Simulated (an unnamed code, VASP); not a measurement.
TiTe in VASP and in the unnamed code

File INCAR:

```
SYSTEM = TiTe
PREC = Accurate
ENCUT = 500
EDIFF = 1E-6
ISMEAR = -1
SIGMA = 0.05
LREAL = .False.
LASPH = .True.
NELM = 120
ALGO = Normal
ISIF = 2
LWAVE = .False.
LCHARG = .False.
GGA = PS
NBANDS = 26
GGA_COMPAT = .False.
```

The input KPOINTS:

```
Automatic mesh
0
Gamma
  8 8 4
  0 0 0
```

File POSCAR:

```
TiTe
1.0
    3.8420000000      0.0000000000      0.0000000000
   -1.9210000000      3.3272696013      0.0000000000
    0.0000000000      0.0000000000      6.1468800000
Te Ti
2 2
Direct
    0.6666666667      0.3333333333      0.7500000000
    0.3333333333      0.6666666667      0.2500000000
    0.0000000000      0.0000000000      0.5000000000
    0.0000000000      0.0000000000      0.0000000000
```

input.yaml

```yaml
crystal:
  lattice:
    - [3.842, 0.0, 0.0]
    - [-1.921, 3.3272696013, 0.0]
    - [0.0, 0.0, 6.14688]
  atoms:
    - { symbol: Te, position: [0.6666666667, 0.3333333333, 0.75] }
    - { symbol: Te, position: [0.3333333333, 0.6666666667, 0.25] }
    - { symbol: Ti, position: [0.0, 0.0, 0.5] }
    - { symbol: Ti, position: [0.0, 0.0, 0.0] }
kpoints:
  mp_grid: { grid: [8, 8, 4] }
  band_path:
    path:
      - [0.0, 0.0, 0.0]
      - [0.5, 0.0, 0.0]
      - [0.3333333333, 0.3333333333, 0.0]
      - [0.0, 0.0, 0.0]
      - [0.0, 0.0, 0.5]
      - [0.5, 0.0, 0.5]
      - [0.3333333333, 0.3333333333, 0.5]
      - [0.0, 0.0, 0.5]
    npoints: 12
scf:
  occupations: { method: fermi_dirac, width: 0.05 }
hamiltonian:
  xc: pbesol
  pseudopotentials: { kind: all_electron, lapw: { basis_error: 0.002 } }
output:
  forces: true
  stress: true
  eigenvalues: true
```

Change from the starting cell: strain_z = -0.04.

Alike in both runs: functional PBEsol; k mesh 8 × 8 × 4; occupations fermi-dirac, width 0.05 eV; no spin polarisation.

```csv
,VASP,unnamed code
version,VASP 6.6.1,unnamed code
potentials or method,"VASP PAW PBE potentials, release 64 (Te, Ti_sv), cutoff 500 eV","all-electron LAPW, scalar-relativistic"
task,single point,band structure
```

```tsv
	VASP	unnamed code	unnamed code less VASP
gap on the k mesh at the Fermi level (eV)	none	none	-
pressure (GPa)	9.2	9.1	-0.08
traceless stress, the component that is largest in VASP (GPa)	4.40	4.39	-0.010
```

VASP's potentials were made for PBE, not for PBEsol. A gap of «none» marks a metal or a gap that the smearing closes. The unnamed code ran all-electron here, and VASP with PAW potentials.

Neither program's run includes spin-orbit coupling.

Run times:

- unnamed code: 20 s of wall time on 2 threads of an Arm Neoverse V2, started by `dft run input.yaml --threads 2 --pin off --max-ram 8192MiB --backend cpu --events-out ev --progress --plain --runs-dir out`.

Each run was timed once on a host shared with other jobs, which can slow it. A time includes anything else that the run computed. The unnamed code was a development build. These times show the scale of the cost.
